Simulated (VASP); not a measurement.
Si8HO16 (a cell with a defect): single point with PBE+D3(BJ)

Si8HO16 (a cell with a defect):

```
CELL_PARAMETERS angstrom
7.16000 0.00000 0.00000
0.00000 7.16000 0.00000
0.00000 0.00000 7.16000
ATOMIC_POSITIONS crystal
Si 0.26049 0.28268 0.26895
Si 0.25728 0.71594 0.71152
Si 0.73257 0.23317 0.78293
Si 0.77704 0.77529 0.25060
Si 0.04761 0.99711 0.98110
Si 0.50109 0.02022 0.48944
Si 0.48239 0.50930 0.01094
Si 0.98549 0.47219 0.49123
O 0.17275 0.13874 0.10225
O 0.33387 0.86194 0.57277
O 0.58226 0.31557 0.93292
O 0.89800 0.65225 0.39412
O 0.62124 0.66060 0.09964
O 0.81814 0.40399 0.66166
O 0.10282 0.80592 0.85925
O 0.40778 0.21515 0.41521
O 0.16559 0.52680 0.63122
O 0.62337 0.90992 0.35316
O 0.92281 0.13494 0.85757
O 0.29693 0.48057 0.16242
O 0.62518 0.05881 0.68338
O 0.41052 0.60730 0.82499
O 0.93708 0.89962 0.15007
O 0.03672 0.32392 0.32855
H 0.36786 0.93622 0.95616
```

```json
{
  "Program": "VASP 6.6.1",
  "Task": "single point",
  "Functional": "PBE",
  "Dispersion": "D3(BJ)",
  "Potentials or basis": "VASP PAW PBE potentials, release 64 (Si, O, H)",
  "Cutoff": "520 eV",
  "k mesh": "1 × 1 × 1",
  "Occupations": "fermi-dirac, width 0.05 eV",
  "Spin": "collinear spin",
  "Starting moments": "[0.0, 0.0, 0.0, 0.0, 0.0, 0.0, 0.0, 0.0, 0.0, 0.0, 0.0, 0.0, 0.0, 0.0, 0.0, 0.0, 0.0, 0.0, 0.0, 0.0, 0.0, 0.0, 0.0, 0.0, 1.0] μB",
  "Dipole correction": "no",
  "Further INCAR settings": "ALGO = Normal; EDIFF = 1e-06; NBANDS = 86"
}
```

| Property | Result |
| --- | --- |
| Pressure | -0.3 GPa |
| Largest force | 6.561 eV/Å |
| Net moment | 1.00 μB per cell |
| Site moments | Si -0.00, +0.00, -0.01 (each value once); O +0.06, +0.01, +0.00, +0.07, -0.00 (each value once); H +0.35 μB |
| Valence electrons inside the program's atomic spheres | Si 1.61, 1.71, 1.62, 1.54, 1.59, 1.60, 1.57 (each value once); O 5.21, 5.23, 5.27, 5.18, 5.16, 5.25, 5.30, 5.26, 5.15, 5.20, 5.31, 5.19 (each value once); H 0.40 |
| Dispersion energy per atom | -0.114 eV |

Forces on the atoms (eV/Å):
```
Si  -5.156  0.074 -4.057
Si  -1.929 -0.726  2.134
Si   0.907  0.075 -0.149
Si  -1.313 -0.398 -2.229
Si  -0.114 -0.895 -0.016
Si  -1.757 -1.191  5.016
Si  -0.376  0.084  0.093
Si  -1.133 -0.587  3.885
O    3.271  0.110  0.441
O    2.006  3.566 -3.052
O   -0.184  0.317  1.305
O   -0.957  0.530 -0.165
O    2.913  0.958  2.312
O    0.894  0.610 -2.640
O    0.316  1.220 -0.268
O    1.174 -1.112  0.816
O   -2.253 -0.893 -2.887
O    1.717 -0.948 -2.041
O   -0.402  0.004  0.049
O    3.004 -0.340 -0.985
O   -1.067  0.386 -1.754
O    1.662  0.004  0.836
O   -2.112 -0.989  1.023
O    0.532  0.021  2.250
H    0.356  0.119  0.083
```

Stress tensor (GPa, compression positive):
```
-1.73 -2.37  0.90
-2.37  0.41 -1.86
 0.90 -1.86  0.55
```

Levels at points of the mesh, in eV from the Fermi level:
Spin up:
| k point | band 62 | band 63 | band 64 | band 65 | band 66 | band 67 | band 68 | band 69 |
| --- | --- | --- | --- | --- | --- | --- | --- | --- |
| (0.00, 0.00, 0.00) | -2.42 | -2.30 | -2.23 | -1.21 | 2.83 | 5.03 | 5.16 | 5.28 |
Spin down:
| k point | band 61 | band 62 | band 63 | band 64 | band 65 | band 66 | band 67 | band 68 |
| --- | --- | --- | --- | --- | --- | --- | --- | --- |
| (0.00, 0.00, 0.00) | -2.50 | -2.38 | -2.26 | -2.21 | 1.69 | 3.25 | 5.05 | 5.19 |

It took 3.8 min on 1 thread of Intel Xeon 8481C, with other jobs on the host, peak memory 0.5 GiB.

Caveat: the k points lie up to 0.88 Å⁻¹ apart, too coarse for converged energies, forces and pressures; the atoms stand as in a frame of molecular dynamics.
